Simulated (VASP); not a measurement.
# Sn2Ge (P-3m1) in VASP: relaxation of cell and atoms with PBE

Aim: the relaxation of cell and atoms of Sn2Ge with PBE.

Everything below comes from runs of VASP 6.6.1. Logs are shortened: lines on timing, memory, paths and dates and some standing lists are left out, and cuts for length are marked.

**1. The cell of the first run**

The structure is trigonal, space group P-3m1 (No. 164). The conventional cell has a = 4.333 Å, b = 4.333 Å, c = 10.613 Å, α = 90.00°, β = 90.00°, γ = 120.00°. Ge (site symmetry 3m) has 4 Sn at 2.65 Å within 3.5 Å. Sn (site symmetry 3m) has 3 Ge at 2.65 Å and 1 Sn at 2.65 Å within 3.5 Å. Within 3.5 Å of Sn (site symmetry 3m) lie 1 Ge at 2.65 Å and 3 Sn at 2.65 Å.

**2. Relaxation of cell and atoms, PBE**

File INCAR:

```
SYSTEM = Sn2Ge
PREC = Accurate
ENCUT = 600
EDIFF = 1E-6
ISMEAR = -1
SIGMA = 0.02
LREAL = .FALSE.
LASPH = .TRUE.
NELM = 100
ALGO = Normal
ISIF = 3
LWAVE = .FALSE.
LCHARG = .FALSE.
GGA = PE
IBRION = 2
NSW = 80
EDIFFG = -0.005
```

File KPOINTS:

```
Automatic mesh
0
G
  6 6 2
  0 0 0
```

File POSCAR:

```
Sn2Ge
1.0
    4.3328751895      0.0000000000      0.0000000000
   -2.1664375947      3.7523799855      0.0000000000
    0.0000000000      0.0000000000     10.6133333333
Ge Sn
2 4
Direct
    0.3333333333      0.6666666667      0.7083333333
    0.6666666667      0.3333333333      0.2916666667
    0.0000000000      0.0000000000      0.3750000000
    0.6666666667      0.3333333333      0.0416666667
    0.0000000000      0.0000000000      0.6250000000
    0.3333333333      0.6666666667      0.9583333333
```

Potentials or basis: VASP PAW PBE potentials, release 64 (Ge_d, Sn_d).

On the command line:

```console
$ cat potpaw_PBE.64/Ge_d/POTCAR potpaw_PBE.64/Sn_d/POTCAR > POTCAR
$ mpirun -np 1 vasp_std > vasp.out
```

OUTCAR:

```text
SYSTEM = Sn2Ge
   PREC = Accurate
   ENCUT = 600
   EDIFF = 1E-6
   ISMEAR = -1
   LREAL = .FALSE.
   LASPH = .TRUE.
   NELM = 100
   ISIF = 3
   GGA = PE
   IBRION = 2
   NSW = 80
   EDIFFG = -0.005

 ion  position               nearest neighbor table
   1  0.333  0.667  0.708-   5 2.65   6 2.65   5 2.65   5 2.65
   2  0.667  0.333  0.292-   3 2.65   4 2.65   3 2.65   3 2.65
   3  0.000  0.000  0.375-   2 2.65   5 2.65   2 2.65   2 2.65
   4  0.667  0.333  0.042-   2 2.65   6 2.65   6 2.65   6 2.65
   5  0.000  0.000  0.625-   1 2.65   3 2.65   1 2.65   1 2.65
   6  0.333  0.667  0.958-   1 2.65   4 2.65   4 2.65   4 2.65

  LATTYP: Found a hexagonal cell.
 ALAT       =     4.3328751895
 C/A-ratio  =     2.4494897428

  Lattice vectors:

 A1 = (   4.3328751895,   0.0000000000,   0.0000000000)
 A2 = (  -2.1664375947,   3.7523799855,   0.0000000000)
 A3 = (   0.0000000000,   0.0000000000,  10.6133333333)

Analysis of symmetry for initial positions (statically):
=====================================================================
 Subroutine PRICEL returns:
 Original cell was already a primitive cell.

 Routine SETGRP: Setting up the symmetry group for a
 hexagonal supercell.

 Subroutine GETGRP returns: Found 12 space group operations
 (whereof 12 operations were pure point group operations)
 out of a pool of 24 trial point group operations.

The static configuration has the point symmetry D_3d.

Analysis of symmetry for dynamics (positions and initial velocities):
=====================================================================
 Subroutine PRICEL returns:
 Original cell was already a primitive cell.

 Routine SETGRP: Setting up the symmetry group for a
 hexagonal supercell.

 Subroutine GETGRP returns: Found 12 space group operations
 (whereof 12 operations were pure point group operations)
 out of a pool of 24 trial point group operations.

The dynamic configuration has the point symmetry D_3d.

 Subroutine INISYM returns: Found 12 space group operations
 (whereof 12 operations are pure point group operations),
 and found     1 'primitive' translations

----------------------------------------------------------------------------------------

                                     Primitive cell

  volume of cell :     172.5579

  direct lattice vectors                    reciprocal lattice vectors
     4.332875190  0.000000000  0.000000000     0.230793632  0.133248765  0.000000000
    -2.166437595  3.752379986  0.000000000     0.000000000  0.266497531  0.000000000
     0.000000000  0.000000000 10.613333333     0.000000000  0.000000000  0.094221106

  length of vectors
     4.332875190  4.332875189 10.613333333     0.266497531  0.266497531  0.094221106

  position of ions in fractional coordinates (direct lattice)
     0.333333333  0.666666667  0.708333333
     0.666666667  0.333333333  0.291666667
     0.000000000  0.000000000  0.375000000
     0.666666667  0.333333333  0.041666667
     0.000000000  0.000000000  0.625000000
     0.333333333  0.666666667  0.958333333

  ion indices of the primitive-cell ions
   primitive index   ion index
                 1           1
                 2           2
                 3           3
                 4           4
                 5           5
                 6           6

----------------------------------------------------------------------------------------

 KPOINTS: Automatic mesh

Automatic generation of k-mesh.
 Grid dimensions read from file:
 generate k-points for:    6    6    2

 Generating k-lattice:

  Cartesian coordinates                     Fractional coordinates (reciprocal lattice)
     0.038465605  0.022208128  0.000000000     0.166666667  0.000000000  0.000000000
     0.000000000  0.044416255  0.000000000     0.000000000  0.166666667  0.000000000
     0.000000000  0.000000000  0.047110553     0.000000000  0.000000000  0.500000000

  Length of vectors
     0.044416255  0.044416255  0.047110553

  Shift w.r.t. Gamma in fractional coordinates (k-lattice)
     0.000000000  0.000000000  0.000000000

 Subroutine IBZKPT returns following result:
 ===========================================

 Found     14 irreducible k-points:

 Following reciprocal coordinates:
            Coordinates               Weight
  0.000000  0.000000  0.000000      1.000000
  0.166667 -0.000000  0.000000      6.000000
  0.333333 -0.000000  0.000000      6.000000
  0.500000  0.000000  0.000000      3.000000
  0.166667  0.166667  0.000000      6.000000
  0.333333  0.166667  0.000000     12.000000
  0.333333  0.333333  0.000000      2.000000
  0.000000  0.000000  0.500000      1.000000
  0.166667 -0.000000  0.500000      6.000000
  0.333333 -0.000000  0.500000      6.000000
  0.500000  0.000000  0.500000      3.000000
  0.166667  0.166667  0.500000      6.000000
  0.333333  0.166667  0.500000     12.000000
  0.333333  0.333333  0.500000      2.000000
   k-points           NKPTS =     14   k-points in BZ     NKDIM =     14   number of bands    NBANDS=     50
   number of dos      NEDOS =    301   number of ions     NIONS =      6
   total plane-waves  NPLWV = 116640
   dimension x,y,z NGX =    36 NGY =   36 NGZ =   90
   dimension x,y,z NGXF=    72 NGYF=   72 NGZF=  180
   ions per type =               2   4
   NGX,Y,Z   is equivalent  to a cutoff of  13.81, 13.81, 14.10 a.u.
   NGXF,Y,Z  is equivalent  to a cutoff of  27.63, 27.63, 28.19 a.u.
 SYSTEM =  Sn2Ge
   PREC   = accura    normal or accurate (medium, high low for compatibility)
   ISTART =      0    job   : 0-new  1-cont  2-samecut
   ICHARG =      2    charge: 1-file 2-atom 10-const
   ISPIN  =      1    spin polarized calculation?
   LNONCOLLINEAR =      F non collinear calculations
   LSORBIT =      F    spin-orbit coupling
   LASPH  =      T    aspherical Exc in radial PAW
   ENCUT  =  600.0 eV  44.10 Ry    6.64 a.u.   8.65  8.65 21.20*2*pi/ulx,y,z
   NELM   =    100;   NELMIN=  2; NELMDL= -5     # of ELM steps
   EDIFF  = 0.1E-05   stopping-criterion for ELM
   LREAL  =      F    real-space projection
   EDIFFG = -.5E-02   stopping-criterion for IOM
   NSW    =     80    number of steps for IOM
   IBRION =      2    ionic relax: 0-MD 1-quasi-New 2-CG
   NFREE  =      1    steps in history (QN), initial steepest desc. (CG)
   ISIF   =      3    stress and relaxation
   ISYM   =      2    0-nonsym 1-usesym 2-fastsym
   POTIM  = 0.5000    time-step for ionic-motion
   TEBEG  =    0.0;   TEEND  =   0.0 temperature during run
   PSTRESS=    0.0 pullay stress
   NELECT =      84.0000    total number of electrons
   NUPDOWN=      -1.0000    fix difference up-down
   EMIN   =  10.00;   EMAX   =-10.00  energy-range for DOS
   EFERMI =   0.00;   METHOD = LEGACY
   ISMEAR =    -1;   SIGMA  =   0.02  broadening in eV -4-tet -1-fermi 0-gaus
   EFERMI_NEDOS =   21; number of points for ismear=-14 and -15
   IALGO  =     38    algorithm
   IMIX   =      4    mixing-type and parameters
     AMIX     =   0.40;   BMIX     =  1.00
     AMIX_MAG =   1.60;   BMIX_MAG =  1.00
  volume/ion in A,a.u.               =      28.76       194.08
  Fermi-wavevector in a.u.,A,eV,Ry     =   1.287823  2.433633 22.565116  1.658489
  Thomas-Fermi vector in A             =   2.419814
   LORBIT       =      0    0 simple, 1 ext, 2 COOP (PROOUT), +10 PAW based schemes
   GGA     = PE    functional components
   LHFCALC =     F    Hartree Fock is set to
   AEXX    =    0.0000 exact exchange contribution
   IVDW    =     0    specifies the selected vdW correction
   LEPSILON=     F    determine dielectric tensor
   LRPA    =     F    only Hartree local field effects (RPA)
 conjugate gradient relaxation of ions
 non-spin polarized calculation
  energy-cutoff  :      600.00
  volume of cell :      172.56
 maximum number of plane-waves:      5792
 NGX is ok and might be reduce to    36
   NGX = 17   NGY = 17   NGZ = 43

--------------------------------------- Ionic step        1  -------------------------------------------

 number of electron      84.0000002 magnetization

 Free energy of the ion-electron system (eV)
  ---------------------------------------------------
  ext. energy  EPLUGINS =         0.00000000
  ---------------------------------------------------
  free energy    TOTEN  =       -23.56901548 eV

  energy without entropy =      -23.56763550  energy(sigma->0) =      -23.56832549

 E-fermi :   6.0590     XC(G=0):  -9.3928

 val. band max:        6.0123232546   @ k =   0.0000   0.0000   0.0000
 cond. band min:       6.0717170437   @ k =   0.5000   0.0000   0.5000
 fundamental gap:      0.0593937891
 Fermi energy:         6.0590232305

 k-point     1 :       0.0000    0.0000    0.0000
  band No.  band energies     occupation
      1     -18.6017      2.00000
      2     -18.6016      2.00000
      3     -18.6004      2.00000
      4     -18.6004      2.00000
      5     -18.6004      2.00000
      6     -18.6004      2.00000
[... 844 lines left out ...]
  FREE ENERGIE OF THE ION-ELECTRON SYSTEM (eV)
  ---------------------------------------------------
  free  energy   TOTEN  =       -24.1163393386 eV

  energy  without entropy=      -24.1146600725  energy(sigma->0) =      -24.11549971

[... ionic steps 4 to 9 ...]

--------------------------------------- Ionic step       10  -------------------------------------------

 number of electron      84.0000029 magnetization

------------------------ aborting loop because EDIFF is reached ----------------------------------------

  FORCE on cell =-STRESS in cart. coord.  units (eV):
  Direction    XX          YY          ZZ          XY          YZ          ZX
  --------------------------------------------------------------------------------------
  -------------------------------------------------------------------------------------
  Total       -0.0651688     -0.0651688     -0.0654196     -0.0000000     -0.0000000     -0.0000000
  in kB       -0.5368660     -0.5368660     -0.5389327     -0.0000000     -0.0000000     -0.0000000
  external PRESSURE =      -0.5375549 kB  Pullay stress =       0.0000000 kB
[... 65 lines left out ...]
  energy  without entropy=      -24.1414475815  energy(sigma->0) =      -24.14241353

--------------------------------------- Ionic step       12  -------------------------------------------

 number of electron      84.0000032 magnetization

 Free energy of the ion-electron system (eV)
  ---------------------------------------------------
  ext. energy  EPLUGINS =         0.00000000
  ---------------------------------------------------
  free energy    TOTEN  =       -24.14339057 eV

  energy without entropy =      -24.14144852  energy(sigma->0) =      -24.14241955

 E-fermi :   4.6580     XC(G=0):  -8.8701

 val. band max:        4.6457718829   @ k =   0.5000   0.0000   0.5000
 cond. band min:       4.6772535847   @ k =   0.0000   0.0000   0.5000
 fundamental gap:      0.0314817018
 Fermi energy:         4.6579648318

 k-point     1 :       0.0000    0.0000    0.0000
  band No.  band energies     occupation
      1     -19.7663      2.00000
      2     -19.7663      2.00000
      3     -19.7604      2.00000
      4     -19.7604      2.00000
      5     -19.7604      2.00000
      6     -19.7604      2.00000
[... 764 lines left out ...]
  FREE ENERGIE OF THE ION-ELECTRON SYSTEM (eV)
  ---------------------------------------------------
  free  energy   TOTEN  =       -24.1433905749 eV

  energy  without entropy=      -24.1414485208  energy(sigma->0) =      -24.14241955

 reached required accuracy - stopping structural energy minimisation
```

Wall time 26 min (1 thread of Oxide Virtual Turin-like, shared host); peak memory 0.38 GiB.

Results:

```
Free energy                           : -24.1434 eV
Relaxed volume                        : 32.37 Å³/atom
Relaxed cell                          : a = 4.509 Å, b = 4.509 Å, c = 11.027 Å, α = 90.00°, β = 90.00°, γ = 120.00°
Space group after relaxing (to 0.1 Å) : P-3m1 (No. 164)
Energy gained by relaxing             : 95.7 meV/atom
Ionic steps                           : 12
Pressure after relaxing               : 0.0 GPa
Largest force after relaxing          : 0.004 eV/Å
Band gap on the k mesh                : zero (bands 42 and 43 overlap by 0.30 eV)
```

Forces on the atoms (eV/Å):
```
Ge   0.000  0.000 -0.004
Ge   0.000  0.000  0.004
Sn   0.000  0.000  0.000
Sn   0.000  0.000 -0.003
Sn   0.000  0.000  0.000
Sn   0.000  0.000  0.003
```

Step by step:
| step | energy change (eV) | largest force (eV/Å) | pressure (GPa) | volume (Å³) |
| --- | --- | --- | --- | --- |
| 1 | 0.0000 | 1.2690 | 6.89 | 172.56 |
| 2 | -0.4950 | 0.1921 | -1.97 | 205.35 |
| 3 | -0.5473 | 0.3894 | -0.36 | 196.27 |
| 4 | -0.5473 | 0.3772 | -0.44 | 196.77 |
| 5 | -0.5680 | 0.1666 | -0.19 | 195.29 |
| 6 | -0.5722 | 0.1002 | 0.01 | 194.26 |
| 7 | -0.5732 | 0.0483 | 0.02 | 194.23 |
| 8 | -0.5732 | 0.0549 | 0.02 | 194.23 |
| 9 | -0.5740 | 0.0328 | -0.01 | 194.34 |
| 10 | -0.5743 | 0.0065 | -0.05 | 194.48 |
| 11 | -0.5744 | 0.0033 | 0.03 | 194.07 |
| 12 | -0.5744 | 0.0041 | 0.00 | 194.19 |

Final structure:
```
CELL_PARAMETERS angstrom
4.50949 0.00000 0.00000
-2.25474 3.90533 0.00000
0.00000 0.00000 11.02680
ATOMIC_POSITIONS crystal
Ge 0.33333 0.66667 0.70672
Ge 0.66667 0.33333 0.29328
Sn 0.00000 0.00000 0.36869
Sn 0.66667 0.33333 0.04951
Sn 0.00000 0.00000 0.63131
Sn 0.33333 0.66667 0.95049
```

Levels at points of the mesh, in eV from the Fermi level:
```csv
k point,band 40,band 41,band 42,band 43,band 44,band 45
"(0.00, 0.00, 0.00)",-0.74,-0.20,0.29,0.37,0.37,0.73
"(0.50, 0.00, 0.00)",-2.12,-1.58,-1.10,0.96,0.97,1.22
"(0.00, 0.00, 0.50)",-0.49,-0.14,0.02,0.16,0.16,1.34
"(0.50, 0.00, 0.50)",-1.96,-0.91,-0.84,-0.01,1.12,1.34
```

Caveat: semilocal functionals underestimate gaps, and a narrow one can read as zero; spin-orbit coupling is left out, which moves the levels of the heavy elements.

The gap in the log of VASP goes by the Fermi energy; the results here count the filled bands.